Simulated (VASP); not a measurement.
MgSe: single point with PBE

The system is MgSe.

```
CELL_PARAMETERS angstrom
0.00000 2.96893 2.96893
2.96893 0.00000 2.96893
2.96893 2.96893 0.00000
ATOMIC_POSITIONS crystal
Se 0.75000 0.75000 0.75000
Mg 0.00000 0.00000 0.00000
```

* Program: VASP 6.6.1
* Task: single point
* Functional: PBE
* Potentials or basis: VASP PAW PBE potentials, release 64 (Se, Mg)
* Cutoff: 600 eV
* k mesh: 6 × 6 × 6
* Occupations: fermi-dirac, width 0.05 eV
* Spin: no spin polarisation
* Dipole correction: no
* Further INCAR settings: ALGO = Normal; EDIFF = 1e-06; NBANDS = 11

```
Pressure               : 1.3 GPa
Band gap on the k mesh : 2.66 eV, direct
```

Levels at points of the mesh, in eV from the valence-band top:
| k point | band 1 | band 2 | band 3 | band 4 | band 5 | band 6 | band 7 | band 8 |
| --- | --- | --- | --- | --- | --- | --- | --- | --- |
| (0.00, 0.00, 0.00) | -11.62 | 0.00 | 0.00 | 0.00 | 2.66 | 7.12 | 7.12 | 7.12 |
| (0.50, 0.00, 0.00) | -11.05 | -3.22 | -0.37 | -0.37 | 4.24 | 6.94 | 6.94 | 8.20 |
| (0.50, 0.50, 0.00) | -10.87 | -2.95 | -1.11 | -1.11 | 3.43 | 4.90 | 10.75 | 11.30 |

It took 12 s on 1 thread of Intel(R) Xeon(R) Platinum 8488C (Sapphire Rapids), with other jobs on the host, peak memory 0.2 GiB.
